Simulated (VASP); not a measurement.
Set up this calculation in VASP 6.6.1, as the native input.

```
Task                   : single point
Functional             : PBE
Dispersion             : D3(BJ)
Potentials or basis    : VASP PAW PBE potentials, release 64 (Pt, S)
Cutoff                 : 400 eV
k mesh                 : 9 × 9 × 1
Occupations            : gaussian, width 0.02 eV
Spin                   : no spin polarisation
Dipole correction      : yes
Further INCAR settings : ALGO = Normal; EDIFF = 1e-06; NBANDS = 18; NELMDL = -8
```

The structure of PtS2 lies in POSCAR:

```
PtS2
1.0
    3.6120000000      0.0000000000      0.0000000000
   -1.8060000000      3.1280837585      0.0000000000
    0.0000000000      0.0000000000     32.0000000000
Pt S
1 2
Direct
    0.0000000000      0.0000000000      0.5000000000
    0.3333333333      0.6666666667      0.5408281250
    0.6666666667      0.3333333333      0.4591718750
```

One way to write it, as run:

INCAR

```
PREC = Accurate
ENCUT = 400
EDIFF = 1E-6
ISMEAR = 0
SIGMA = 0.02
LREAL = False
LASPH = True
NELM = 120
ALGO = Normal
ISIF = 2
LWAVE = False
LCHARG = False
LDIPOL = True
IDIPOL = 3
DIPOL = 0.5 0.5 0.500
GGA = PE
IVDW = 12
NBANDS = 18
GGA_COMPAT = False
NELMDL = -8
```

KPOINTS

```
regular mesh
0
Gamma
  9 9 1
```

Potentials or basis: VASP PAW PBE potentials, release 64 (Pt, S).

Command:

```console
$ cat potpaw_PBE.64/Pt/POTCAR potpaw_PBE.64/S/POTCAR > POTCAR
$ mpirun -np 1 vasp_std > vasp.out
```

Results of the run:

- Largest force: 1.198 eV/Å
- Band gap on the k mesh: 1.68 eV (least direct gap 1.76 eV)
- Dispersion energy per atom: -0.262 eV

Caveat: spin-orbit coupling is left out, which moves the levels of the heavy elements.

It took 65 s on 1 thread of Intel Xeon 8481C, with other jobs on the host, peak memory 0.33 GiB.
